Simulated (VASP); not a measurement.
A run of VASP 6.6.1:

Contents of POSCAR:

```
FeNi
1.0
    1.4370200000     -1.9813100000      0.0000000000
    1.4370200000      1.9813100000      0.0000000000
    0.0000000000      0.0000000000      3.9492900000
Fe Ni
1 1
Direct
    0.0000000000      0.0000000000      0.0000000000
    0.5050471658      0.4949528342      0.5000000000
```

INCAR.step1

```
ALGO = Normal
EDIFF = 1E-4
ENCUT = 520
GGA = PE
ISMEAR = 1
ISPIN = 2
LASPH = True
LCHARG = False
LMAXMIX = 4
LREAL = False
LWAVE = True
MAGMOM = 3.5 1.5
NBANDS = 20
NELM = 150
PREC = Accurate
SIGMA = 0.1
```

File INCAR.step2:

```
ALGO = Normal
EDIFF = 1E-6
ENCUT = 520
ISIF = 2
ISMEAR = 1
ISPIN = 2
ISTART = 1
LASPH = True
LCHARG = False
LMAXMIX = 4
LMIXTAU = True
LORBIT = 11
LREAL = False
LWAVE = False
MAGMOM = 3.5 1.5
METAGGA = R2SCAN
NBANDS = 20
NELM = 150
PREC = Accurate
SIGMA = 0.1
```

KPOINTS

```
Automatic mesh
0
Gamma
  12 12 7
  0.5 0.5 0
```

Potentials or basis: VASP PAW PBE potentials, release 64 (Fe, Ni).

Run with:

```bash
$ cat potpaw_PBE.64/Fe/POTCAR potpaw_PBE.64/Ni/POTCAR > POTCAR
$ cp INCAR.step1 INCAR
$ mpirun -np 1 vasp_std > vasp.out
$ cp INCAR.step2 INCAR
$ mpirun -np 1 vasp_std > vasp.out
```

Hardware: 1 thread of Intel(R) Xeon(R) 6975P-C (Granite Rapids) (shared host).

How long does it take, and how much memory?

Run time: 3.7 min on 1 thread of Intel(R) Xeon(R) 6975P-C (Granite Rapids), with other jobs on the host, peak memory 0.23 GiB. Counts: k points 168.
